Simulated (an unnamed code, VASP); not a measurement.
## Two plane-wave programs on BaO

```
Ba O
1.0
     0.00000    2.77194    2.77194
     2.77194    0.00000    2.77194
     2.77194    2.77194    0.00000
Ba O
1 1
Cartesian
  0.0000 0.0000 0.0000
  2.7719 2.7719 2.7719
```

Alike in both runs: task single point; functional HF; k mesh 6 × 6 × 6; no spin polarisation.

```csv
,VASP,unnamed code
version,VASP 6.6.1,unnamed code
potentials or method,"VASP PAW PBE potentials, release 64 (Ba_sv, O)","plane waves, PAW"
plane-wave cutoff (eV),520,420
occupations,"gaussian, width 0.01 eV",fixed
valence electrons in the cell,16,16
```

```csv
,VASP,unnamed code,unnamed code less VASP
gap on the k mesh at the Fermi level (eV),10.64,10.67,+0.030
pressure (GPa),5.3,4.0,-1.30
```

VASP's potentials were made for PBE, not for HF. The unnamed code's warnings: stress exchange threshold loose, stress scf threshold loose.

Spin-orbit coupling is off throughout.

Time and hardware:

- unnamed code: 128 s of wall time on 1 NVIDIA H100 GPU, with 2 threads of an AMD EPYC 7R13 (Zen 3).

Each time is that of a single run on a shared host, so it is rough. A time includes anything else that the run computed. The unnamed code was a development build.
